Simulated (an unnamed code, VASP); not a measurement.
**One calculation of WSe2, two programs**

```xyz
6
Lattice="3.3987 0.0000 0.0000 -1.6993 2.9433 0.0000 0.0000 0.0000 13.5432" Properties=species:S:1:pos:R:3 pbc="T T T"
W     0.0000    1.9622    3.3858
W     1.6993    0.9811   10.1574
Se    1.6993    0.9811    5.0207
Se    1.6993    0.9811    1.7509
Se    0.0000    1.9622   11.7922
Se    0.0000    1.9622    8.5225
```

Change from the starting cell: hydrostatic strain +3.0%.

Alike in both runs: task single point; functional r2SCAN; k mesh 12 × 12 × 2; no spin polarisation.

|  | VASP | unnamed code |
| --- | --- | --- |
| version | VASP 6.6.1 | unnamed code |
| potentials or method | VASP PAW PBE potentials, release 64 (W_sv, Se) | plane waves, PAW |
| plane-wave cutoff (eV) | 520 | 500 |
| occupations | gaussian, width 0.01 eV | fixed |
| valence electrons in the cell | 52 | 92 |

|  | VASP | unnamed code | unnamed code less VASP |
| --- | --- | --- | --- |
| gap on the k mesh at the Fermi level (eV) | 0.90 | 0.91 | +0.006 |
| pressure (GPa) | -3.4 | -3.6 | -0.25 |
| traceless stress, the component that is largest in VASP (GPa) | 3.42 | 3.39 | -0.026 |
| rms of the force components (eV/Å) | 0.003 | 0.015 | +0.0126 |

VASP's potentials were made for PBE, not for r2SCAN. Atom by atom the forces differ by 0.018 eV/Å (rms over components). VASP's potentials hold 52 valence electrons a cell and the unnamed code's 92, so a difference there can come from the potentials and not from the codes.

Neither program's run includes spin-orbit coupling.

How long it took:

- unnamed code: 14 s of wall time on 2 threads of an AMD EPYC 7R13 (Zen 3), started by `dft run input.yaml --threads 2 --pin off --max-ram 29491MiB --backend cpu --events-out ev --progress --plain --runs-dir out`.

Each run was timed once on a host shared with other jobs, which can slow it. A time includes anything else that the run computed. The unnamed code was a development build. These times show the scale of the cost.
